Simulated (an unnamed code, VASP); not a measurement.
## Two plane-wave programs on TaMnN2

```
Ta Mn N
1.0
     3.32432    0.00000    0.00000
     0.00000    3.32432    0.00000
     0.00000    0.00000    4.62179
Ta Mn N
1 1 2
Cartesian
  0.0000 0.0000 2.3109
  1.6622 1.6622 0.0000
  1.6622 0.0000 1.2042
  0.0000 1.6622 3.4176
```

Change from the starting cell: species swapped into the ZnCdS2 type (P-4m2, No. 115).

Alike in both runs: functional PBE; k mesh 6 × 6 × 4; occupations gaussian, width 0.1 eV; collinear spin.

The unnamed code relaxed the structure, and its values are those at the end. VASP's run is a single point on that final structure, the one shown.

|  | VASP | unnamed code |
| --- | --- | --- |
| version | VASP 6.6.1 | unnamed code |
| potentials or method | VASP PAW PBE potentials, release 64 (Ta_sv_GW, Mn_sv, N) | scalar-relativistic, plane waves, PAW |
| plane-wave cutoff (eV) | 700 | 420 |
| valence electrons in the cell | 38 | 38 |

```csv
,VASP,unnamed code,unnamed code less VASP
gap on the k mesh at the Fermi level (eV),none,none,-
pressure (GPa),-0.3,0.0,+0.23
rms of the force components (eV/Å),0.019,0.001,-0.0184
net moment per atom (μB),0.95,0.95,0.000
size of the moment on the site where the two differ most (μB),3.44,3.23,-0.210
```

Site moments also hang on the region over which each program counts them. A gap of «none» marks a metal or a gap that the smearing closes.

Neither program's run includes spin-orbit coupling.

How long it took:

|  | unnamed code | VASP |
| --- | --- | --- |
| wall time | 68 s | not given |
| run on | 1 thread | 1 core |
| processor | Intel Xeon at 2.7 GHz | Intel Xeon 6975P-C (Granite Rapids) |
| launch command | `dft run input.yaml --threads 1 --pin off --max-ram 2560MiB --backend cpu --events-out ev --progress --plain --runs-dir out` | `mpirun -np 1 vasp_std > vasp.out` |

Each run was timed once on a host shared with other jobs, which can slow it. The unnamed code's time covers its whole relaxation, of 5 steps. The unnamed code was a development build.
